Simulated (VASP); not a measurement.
Here is a VASP 6.6.1 calculation.

INCAR

```
PREC     = Accurate       # precision mode
ENCUT    = 520            # plane-wave cutoff, eV
EDIFF    = 1E-6           # SCF threshold, eV
ISMEAR   = 1              # smearing method
SIGMA    = 0.1            # smearing width, eV
LREAL    = Auto         
LASPH    = True           # aspherical terms in the spheres
NELM     = 120            # most SCF steps
ALGO     = Normal         # electronic algorithm
ISIF     = 2              # what is computed and relaxed
LWAVE    = False          # write WAVECAR
LCHARG   = True           # write CHGCAR
LDIPOL   = True         
IDIPOL   = 3            
DIPOL    = 0.5 0.5 0.469
GGA      = PS             # functional
LELF     = True           # ELF
LVHAR    = True         
LVACPOTAV= True         
NBANDS   = 86             # bands
GGA_COMPAT= False        
NELMDL   = -8
```

Contents of KPOINTS:

```
Automatic mesh
0
Gamma
  6 6 1
```

POSCAR

```
Al19O12
1.0
    4.7746214537      0.0000000000      0.0000000000
   -2.3873107269      4.1349434423      0.0000000000
    0.0000000000      0.0000000000     28.3947314866
Al O
19 12
Direct
    0.4284680825      0.7503284827      0.2412028564
    1.0953021675      0.0837799802      0.2755970257
    0.7619808107      0.4170335551      0.2849498349
    0.4284357830      0.7506794401      0.3508838375
    0.0954113620      0.0825714306      0.3680175053
    0.7607373612      0.4158241899      0.4313503267
    0.4325847801      0.7466644813      0.4407851412
    0.4886667412      0.5307352094      0.5359187985
    0.8154272215      0.1989606521      0.5278166945
    0.1293286391      0.8577481090      0.5184873660
    0.8293223688      0.5307103637      0.6098251030
    0.1511871608      0.1902875892      0.6119514166
    0.4855391746      0.8674599481      0.6098507543
    0.1617989541      0.5419881954      0.6955801502
    0.4961259216      0.2074604362      0.6957326474
    0.8261968651      0.8724601535      0.6959333147
    0.4912430532      0.5365717357      0.7790174231
    0.8255552193      0.2039546273      0.7789929069
    0.1579679373      0.8709025400      0.7790936233
    0.7780155326      0.1100268397      0.2447300956
    1.0686713938      0.7401203450      0.2447155719
    0.4390474930      0.4009399886      0.2446967730
    1.0968583993      0.3950410610      0.3204864627
    0.7835788568      0.7729459277      0.3205333517
    0.4056581990      0.0826257593      0.3204645049
    0.4287464872      0.4394526005      0.3980673825
    0.7389479543      1.0595803296      0.3978024987
    0.1201820920      0.7492472357      0.3977028803
    0.7333244388      0.7102318538      0.4760990292
    0.4729349220      0.0868872266      0.4756101304
    1.0828926278      0.4634417129      0.4765879406
```

Potentials or basis: VASP PAW PBE potentials, release 64 (Al, O).

The run is started by

```console
$ cat potpaw_PBE.64/Al/POTCAR potpaw_PBE.64/O/POTCAR > POTCAR
$ mpirun -np 1 vasp_std > vasp.out
```

Q: Estimate the band gap on the k mesh.

A: Zero (an odd number of electrons rules out a gap without spin polarisation).

Q: Predict the largest force.

A: 0.093 eV/Å.

Forces in eV/Å, atoms in the order of the input:
```
Al  -0.001 -0.008 -0.064
Al   0.001  0.005 -0.039
Al   0.003  0.000 -0.029
Al  -0.010 -0.004 -0.006
Al  -0.004 -0.007 -0.005
Al  -0.017 -0.010 -0.037
Al   0.017 -0.001 -0.063
Al   0.003  0.006 -0.006
Al   0.000 -0.003 -0.007
Al  -0.008  0.000 -0.025
Al  -0.001  0.002  0.003
Al   0.002 -0.006  0.008
Al   0.002 -0.008  0.014
Al  -0.005 -0.001 -0.002
Al  -0.006  0.004 -0.015
Al  -0.003  0.001 -0.012
Al   0.000 -0.001  0.006
Al  -0.001  0.000  0.005
Al  -0.001  0.000  0.006
O    0.016  0.052  0.016
O   -0.031 -0.011  0.014
O    0.021 -0.039  0.011
O    0.003  0.001  0.015
O   -0.005  0.002  0.018
O    0.008  0.003  0.021
O    0.000  0.008  0.001
O    0.013  0.005  0.002
O   -0.005 -0.014  0.008
O    0.053 -0.016  0.076
O   -0.026  0.053  0.058
O   -0.018 -0.012  0.031
```

Caveat: the PAW data sets were made with another functional, which shifts forces and pressure a little; an odd number of electrons without spin polarisation forces a metal; a magnetic or distorted state may lie lower.

The PBEsol single point behind this (31 atoms in its input) took 92 min of wall time on one MPI rank of Intel Xeon 8259CL. The host was shared with other jobs.
